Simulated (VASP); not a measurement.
Wanted: the native input for a VASP 6.6.1 run.

```yaml
Task: single point
Functional: PBE
Potentials_or_basis: VASP PAW PBE potentials, release 64 (Li_sv, F)
Cutoff: 750 eV
k_mesh: 11 × 11 × 11
Occupations: gaussian, width 0.1509 eV
Spin: no spin polarisation
Dipole_correction: no
Further_INCAR_settings: ALGO = Normal; EDIFF = 1e-06; NBANDS = 14
```

The structure of Li2F lies in POSCAR:

```
Li2F
1.0
    0.0000000000      2.7415740000      2.7415740000
    2.7415740000      0.0000000000      2.7415740000
    2.7415740000      2.7415740000      0.0000000000
Li F
2 1
Direct
    0.2500000000      0.2500000000      0.2500000000
    0.7500000000      0.7500000000      0.7500000000
    0.0000000000      0.0000000000      0.0000000000
```

One way to write it, as run:

INCAR

```
  ALGO = Normal
  EDIFF = 1E-6
  ENCUT = 750
  GGA = PE
  GGA_COMPAT = F
  ISIF = 2
  ISMEAR = 0
  LASPH = T
  LCHARG = F
  LREAL = F
  LWAVE = F
  NBANDS = 14
  NELM = 120
  PREC = Accurate
  SIGMA = 0.1509
```

KPOINTS

```
k-points
0
Gamma
  11 11 11
```

Potentials or basis: VASP PAW PBE potentials, release 64 (Li_sv, F).

Launch:

```sh
$ cat potpaw_PBE.64/Li_sv/POTCAR potpaw_PBE.64/F/POTCAR > POTCAR
$ mpirun -np 1 vasp_std > vasp.out
```

Results of the run:

```json
{
  "Pressure": "-1.7 GPa",
  "Band gap on the k mesh": "zero (an odd number of electrons rules out a gap without spin polarisation)"
}
```

Run time: 45 s on 1 thread of Intel Xeon 8481C (shared host), peak memory 0.22 GiB.
